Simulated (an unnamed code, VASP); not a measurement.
# Two plane-wave programs on Ga3As3CO

```
Ga As O C
1.0
     4.01370    0.00000    0.00000
     0.00000    5.67623    0.00000
     0.00000    0.00000   23.33527
Ga As O C
3 3 1 1
Cartesian
  2.0069 2.8381 4.0000
  0.0000 0.3711 6.2539
  2.0069 2.7783 7.5339
  0.0000 1.4191 4.0000
  2.0069 4.5990 5.8454
  0.0000 1.6391 8.3853
  0.6690 1.6391 11.5853
  0.6690 1.6391 12.7353
```

Alike in both runs: task single point; functional PBE; dispersion D3(BJ); k mesh 7 × 5 × 1; occupations gaussian, width 0.05 eV; no spin polarisation.

|  | VASP | unnamed code |
| --- | --- | --- |
| version | VASP 6.6.1 | unnamed code |
| potentials or method | VASP PAW PBE potentials, release 64 (Ga_d, As, O, C) | scalar-relativistic, plane waves, PAW |
| plane-wave cutoff (eV) | 520 | 420 |
| valence electrons in the cell | 64 | 94 |

The unnamed code gave:

```
gap on the k mesh at the Fermi level (eV) : 0.41
least direct gap on the mesh (eV)         : 0.75
rms of the force components (eV/Å)        : 0.559
```

Task: Which values does VASP return?

Result: gap on the k mesh at the Fermi level (eV): 0.40; least direct gap on the mesh (eV): 0.75; rms of the force components (eV/Å): 0.389.

VASP's potentials hold 64 valence electrons a cell and the unnamed code's 94, so a difference there can come from the potentials and not from the codes.

Noted on VASP's run: the standard files for N, O and F lose accuracy on very short bonds.

Run times:

- unnamed code: 24 s of wall time on 2 threads of an Intel Xeon Platinum 8488C (Sapphire Rapids), started by `dft run input.yaml --threads 2 --pin off --max-ram 6144MiB --backend cpu --events-out ev --progress --plain --runs-dir out`.

Each time is that of a single run on a shared host, so it is rough. A time includes anything else that the run computed. The unnamed code was a development build. These times show the scale of the cost.
